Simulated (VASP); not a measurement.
Wanted: the native input for a VASP 6.6.1 run.

| Quantity | Value |
| --- | --- |
| Task | single point |
| Functional | PBE |
| Potentials or basis | VASP PAW PBE potentials, release 64 (Ta_pv, Cd) |
| Cutoff | 500 eV |
| k mesh | 4 × 4 × 4 |
| Occupations | gaussian, width 0.1 eV |
| Spin | no spin polarisation |
| Dipole correction | no |
| Further INCAR settings | ALGO = Normal; EDIFF = 1e-06; NBANDS = 32 |

The structure of TaCd3 lies in POSCAR:

```
TaCd3
1.0
    4.2981067716      0.0000000000      0.0000000000
    0.0000000000      4.2981067716      0.0000000000
    0.0000000000      0.0000000000      4.2981067716
Ta Cd
1 3
Direct
    0.0000000000      0.0000000000      0.0000000000
    0.0000000000      0.5000000000      0.5000000000
    0.5000000000      0.0000000000      0.5000000000
    0.5000000000      0.5000000000      0.0000000000
```

The cell was generated, and may not be a known phase.

These files were run (other wordings do the same):

INCAR

```
  ALGO = Normal
  EDIFF = 1E-6
  ENCUT = 500
  GGA = PE
  GGA_COMPAT = F
  ISIF = 2
  ISMEAR = 0
  LASPH = T
  LCHARG = F
  LREAL = F
  LWAVE = F
  NBANDS = 32
  NELM = 120
  PREC = Accurate
  SIGMA = 0.1
```

KPOINTS

```
k-points
0
Gamma
  4 4 4
```

Potentials or basis: VASP PAW PBE potentials, release 64 (Ta_pv, Cd).

Launch:

```console
$ cat potpaw_PBE.64/Ta_pv/POTCAR potpaw_PBE.64/Cd/POTCAR > POTCAR
$ mpirun -np 1 vasp_std > vasp.out
```

It gave:

| Quantity | Value |
| --- | --- |
| Pressure | 0.1 GPa |
| Band gap on the k mesh | zero (an odd number of electrons rules out a gap without spin polarisation) |

Caveat: the k points lie up to 0.37 Å⁻¹ apart, too coarse for converged energies and pressures of a metal; spin-orbit coupling is left out, which moves the levels of the heavy elements.

It took 18 s on 1 thread of Intel Xeon 8481C, with other jobs on the host, peak memory 0.18 GiB.
